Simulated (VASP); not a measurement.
# V (P6/mmm) in VASP: further runs, part 3 of 3

VASP 6.6.1. The steps go on from the part before.

### 4 Relaxation of cell and atoms, PBE

This run uses another cell than the first one, of 13.48 Å³/atom.

Contents of INCAR:

```
ALGO = Normal
EDIFF = 1E-6
EDIFFG = -0.005
ENCUT = 600
GGA = PE
IBRION = 2
ISIF = 3
ISMEAR = -1
LASPH = True
LCHARG = False
LREAL = False
LWAVE = False
NELM = 60
NSW = 60
PREC = Accurate
SIGMA = 0.08
```

Contents of KPOINTS:

```
k-points
0
Gamma
  8 8 12
```

Contents of POSCAR:

```
V
1.0
    4.2228740502      0.0000000000      0.0000000000
   -2.1114370251      3.6571162045      0.0000000000
    0.0000000000      0.0000000000      2.6181819111
V
3
Direct
    0.0000000000      0.0000000000      0.0000000000
    0.3333333333      0.6666666667      0.5000000000
    0.6666666667      0.3333333333      0.5000000000
```

Potentials or basis: VASP PAW PBE potentials, release 64 (V_sv).

Run with:

```bash
> cat potpaw_PBE.64/V_sv/POTCAR > POTCAR
> mpirun -np 1 vasp_std > vasp.out
```

OUTCAR:

```text
EDIFF = 1E-6
   EDIFFG = -0.005
   ENCUT = 600
   GGA = PE
   IBRION = 2
   ISIF = 3
   ISMEAR = -1
   LASPH = True
   LREAL = False
   NELM = 60
   NSW = 60
   PREC = Accurate

 ion  position               nearest neighbor table
   1  0.000  0.000  0.000-   2 2.77   3 2.77   2 2.77   3 2.77   3 2.77   3 2.77   2 2.77   2 2.77
                             3 2.77   3 2.77   2 2.77   2 2.77
   2  0.333  0.667  0.500-   3 2.44   3 2.44   3 2.44   1 2.77   1 2.77   1 2.77   1 2.77   1 2.77
                             1 2.77
   3  0.667  0.333  0.500-   2 2.44   2 2.44   2 2.44   1 2.77   1 2.77   1 2.77   1 2.77   1 2.77
                             1 2.77

  LATTYP: Found a hexagonal cell.
 ALAT       =     4.2228740502
 C/A-ratio  =     0.6200000000

  Lattice vectors:

 A1 = (   4.2228740502,   0.0000000000,   0.0000000000)
 A2 = (  -2.1114370251,   3.6571162045,   0.0000000000)
 A3 = (   0.0000000000,   0.0000000000,   2.6181819111)

Analysis of symmetry for initial positions (statically):
=====================================================================
 Subroutine PRICEL returns:
 Original cell was already a primitive cell.

 Routine SETGRP: Setting up the symmetry group for a
 hexagonal supercell.

 Subroutine GETGRP returns: Found 24 space group operations
 (whereof 24 operations were pure point group operations)
 out of a pool of 24 trial point group operations.

The static configuration has the point symmetry D_6h.

Analysis of symmetry for dynamics (positions and initial velocities):
=====================================================================
 Subroutine PRICEL returns:
 Original cell was already a primitive cell.

 Routine SETGRP: Setting up the symmetry group for a
 hexagonal supercell.

 Subroutine GETGRP returns: Found 24 space group operations
 (whereof 24 operations were pure point group operations)
 out of a pool of 24 trial point group operations.

The dynamic configuration has the point symmetry D_6h.

 Subroutine INISYM returns: Found 24 space group operations
 (whereof 24 operations are pure point group operations),
 and found     1 'primitive' translations

[... 136 lines left out ...]

 number of electron      38.9999996 magnetization

 Free energy of the ion-electron system (eV)
  ---------------------------------------------------
  ext. energy  EPLUGINS =         0.00000000
  ---------------------------------------------------
  free energy    TOTEN  =       -26.22199900 eV

  energy without entropy =      -26.11785642  energy(sigma->0) =      -26.16992771

------------------------ aborting loop because EDIFF is reached ----------------------------------------

  FORCE on cell =-STRESS in cart. coord.  units (eV):
  Direction    XX          YY          ZZ          XY          YZ          ZX
  --------------------------------------------------------------------------------------
  -------------------------------------------------------------------------------------
  Total        3.4949791      3.4949791     -3.8127707      0.0000000     -0.0000000      0.0000000
  in kB      138.4868255    138.4868255   -151.0791593      0.0000000     -0.0000000      0.0000000
  external PRESSURE =      41.9648306 kB  Pullay stress =       0.0000000 kB
[... 92 lines left out ...]
  FREE ENERGIE OF THE ION-ELECTRON SYSTEM (eV)
  ---------------------------------------------------
  free  energy   TOTEN  =       -26.5890852072 eV

  energy  without entropy=      -26.4987753259  energy(sigma->0) =      -26.54393027

 E-fermi :  10.0378     XC(G=0): -12.9544

 val. band max:       10.0317808848   @ k =   0.2500  -0.0000   0.0000
 cond. band min:      10.0492108606   @ k =   0.2500   0.1250   0.3333
 fundamental gap:      0.0174299758
 Fermi energy:        10.0378277139

 k-point     1 :       0.0000    0.0000    0.0000
  band No.  band energies     occupation
      1     -53.8681      2.00000
      2     -53.7241      2.00000
      3     -53.6610      2.00000
      4     -27.8394      2.00000
      5     -27.8394      2.00000
      6     -27.7450      2.00000
[... 613 lines left out ...]
     22      11.3720      0.00000
     23      11.4934      0.00000

 [... further k-points ...]

[... ionic steps 4 to 9 ...]

--------------------------------------- Ionic step       10  -------------------------------------------

 number of electron      38.9999998 magnetization

------------------------ aborting loop because EDIFF is reached ----------------------------------------
[... 69 lines left out ...]
--------------------------------------- Ionic step       12  -------------------------------------------

 number of electron      38.9999997 magnetization

 Free energy of the ion-electron system (eV)
  ---------------------------------------------------
  ext. energy  EPLUGINS =         0.00000000
  ---------------------------------------------------
  free energy    TOTEN  =       -26.61945617 eV

  energy without entropy =      -26.53274620  energy(sigma->0) =      -26.57610118

 E-fermi :   9.6859     XC(G=0): -12.7955

 val. band max:        9.6854260309   @ k =   0.1250   0.1250   0.4167
 cond. band min:       9.6953859715   @ k =   0.2500  -0.0000   0.1667
 fundamental gap:      0.0099599406
 Fermi energy:         9.6859200711

 k-point     1 :       0.0000    0.0000    0.0000
  band No.  band energies     occupation
      1     -54.2638      2.00000
      2     -54.1300      2.00000
      3     -54.0715      2.00000
      4     -28.2395      2.00000
      5     -28.2395      2.00000
      6     -28.1381      2.00000
[... 645 lines left out ...]
  FREE ENERGIE OF THE ION-ELECTRON SYSTEM (eV)
  ---------------------------------------------------
  free  energy   TOTEN  =       -26.6194561695 eV

  energy  without entropy=      -26.5327461999  energy(sigma->0) =      -26.57610118

 reached required accuracy - stopping structural energy minimisation
```

CONTCAR:

```text
V
   1.00000000000000
     4.4531103864914385    0.0000000000000000   -0.0000000000000000
    -2.2265551932457193    3.8565067206098242   -0.0000000000000000
     0.0000000000000000   -0.0000000000000000    2.3924519587856445
  V
     3
Direct
     0.0000000000000000    0.0000000000000000    0.0000000000000000
     0.3333333332999970    0.6666666667000030    0.5000000000000000
     0.6666666667000030    0.3333333332999970    0.5000000000000000

  0.00000000E+00  0.00000000E+00  0.00000000E+00
  0.00000000E+00  0.00000000E+00  0.00000000E+00
  0.00000000E+00  0.00000000E+00  0.00000000E+00
```

It took 4.3 min on 1 thread of Intel Xeon 6975P-C (Granite Rapids), shared host; peak memory 0.22 GiB.

What came out:

```
Free energy                           : -26.6195 eV
Relaxed volume                        : 13.70 Å³/atom
Relaxed cell                          : a = 4.453 Å, b = 4.453 Å, c = 2.392 Å, α = 90.00°, β = 90.00°, γ = 120.00°
Space group after relaxing (to 0.1 Å) : P6/mmm (No. 191)
Energy gained by relaxing             : 132.5 meV/atom
Ionic steps                           : 12
Pressure after relaxing               : 0.0 GPa
Band gap on the k mesh                : zero (an odd number of electrons rules out a gap without spin polarisation)
```

Step by step:
| step | energy change (eV) | largest force (eV/Å) | pressure (GPa) | volume (Å³) |
| --- | --- | --- | --- | --- |
| 1 | 0.0000 | 0.0000 | 4.20 | 40.43 |
| 2 | -0.3641 | 0.0000 | -5.09 | 42.34 |
| 3 | -0.3671 | 0.0000 | -5.43 | 42.46 |
| 4 | -0.3676 | 0.0000 | 5.81 | 39.86 |
| 5 | -0.3974 | 0.0000 | -0.19 | 41.13 |
| 6 | -0.3974 | 0.0000 | -0.08 | 41.11 |
| 7 | -0.3975 | 0.0000 | 0.09 | 41.07 |
| 8 | -0.3975 | 0.0000 | 0.06 | 41.07 |
| 9 | -0.3975 | 0.0000 | 0.05 | 41.07 |
| 10 | -0.3975 | 0.0000 | 0.06 | 41.07 |
| 11 | -0.3975 | 0.0000 | -0.06 | 41.10 |
| 12 | -0.3975 | 0.0000 | -0.03 | 41.09 |

Final structure:
```xyz
3
Lattice="4.4531 0.0000 0.0000 -2.2266 3.8565 0.0000 0.0000 0.0000 2.3925" Properties=species:S:1:pos:R:3 pbc="T T T"
V     0.0000    0.0000    0.0000
V     0.0000    2.5710    1.1962
V     2.2266    1.2855    1.1962
```

### 5 The runs side by side

```tsv
task	cell	gap on the mesh (eV)	pressure (GPa)
relaxation of shape and atoms at fixed volume	relaxed from a = 3.755, b = 3.755, c = 2.015 Å, angles 90.0, 90.0, 120.0°, 3 atoms	none	234.8
relaxation of shape and atoms at fixed volume	relaxed from a = 4.063, b = 4.063, c = 2.181 Å, angles 90.0, 90.0, 120.0°, 3 atoms	none	81.5
relaxation of cell and atoms	relaxed from a = 4.223, b = 4.223, c = 2.618 Å, angles 90.0, 90.0, 120.0°, 3 atoms	none	0.0
```

Alike in all rows: level PBE; potentials or basis VASP PAW PBE potentials, release 64 (V_sv); no spin polarisation; k mesh 8 × 8 × 12; cutoff (eV) 600; smearing fermi-dirac 0.08 eV.

Caveats: atoms lie so close that the PAW spheres overlap strongly, which falsifies energies and pressures (at least some runs).

Absolute energies hang on the potentials; compare differences alone.
